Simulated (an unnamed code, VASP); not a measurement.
# BeAl: VASP beside the unnamed code

INCAR

```
SYSTEM = BeAl
ALGO = Normal
EDIFF = 1E-7
EDIFFG = -0.04
ENCUT = 600
GGA = PE
IBRION = 2
ISIF = 3
ISMEAR = 0
LASPH = .TRUE.
LCHARG = .FALSE.
LREAL = .FALSE.
LWAVE = .FALSE.
NELM = 80
NSW = 90
PREC = Accurate
SIGMA = 0.1
```

File KPOINTS:

```
k-points
0
G
  6 6 6
  0 0 0
```

POSCAR

```
BeAl
1.0
    2.8620315500      0.0000000000      0.0000000000
   -1.4310157700      2.4785920300      0.0000000000
    0.0000000000      0.0000000000      3.4201537200
Be Al
1 1
Direct
    0.0000000000      0.0000000000      0.5000000000
    0.0000000000      0.0000000000      0.0000000000
```

Input for the unnamed code:

```yaml
crystal:
  lattice:
    - [2.86203155, 0.0, 0.0]
    - [-1.43101577, 2.47859203, 0.0]
    - [0.0, 0.0, 3.42015372]
  atoms:
    - { symbol: Be, position: [0.0, 0.0, 0.5] }
    - { symbol: Al, position: [0.0, 0.0, 0.0] }
basis:
  ecutwfc: 420
kpoints:
  mp_grid: { grid: [6, 6, 6] }
hamiltonian:
  xc: pbe
scf:
  occupations: { method: gaussian, width: 0.1 }
  lower_state_search: "off"
output:
  forces: true
  stress: true
  eigenvalues: true
relax:
  adjacent_minimum: "off"
  f_tol: 0.04
  max_steps: 70
  cell: { stress_tol: 0.4 }
```

Alike in both runs: task relaxation of cell and atoms; functional PBE; k mesh 6 × 6 × 6; occupations gaussian, width 0.1 eV; no spin polarisation.

|  | VASP | unnamed code |
| --- | --- | --- |
| version | VASP 6.6.1 | unnamed code |
| potentials or method | VASP PAW PBE potentials, release 64 (Be, Al), cutoff 600 eV | scalar-relativistic, plane waves, PAW |
| valence electrons in the cell | 5 | 5 |

```csv
,VASP,unnamed code,unnamed code less VASP
"gap on the k mesh at the Fermi level, each at its own relaxed structure (eV)",none,none,-
relaxed volume (Å³/atom),15.22,15.23,+0.008
relaxed length of the cell vector where the two differ most in proportion (Å),4.801,4.806,+0.0051
```

A gap of «none» marks a metal or a gap that the smearing closes.

The k mesh is coarse, so the values compare programs but aren't converged. Noted on VASP's run: the volume moved by over 15 %.

Wall times: PBE cell relaxation in the unnamed code, 8.8 s on one thread of Arm Neoverse V1. The hosts were shared with other jobs. The unnamed code was a development build.
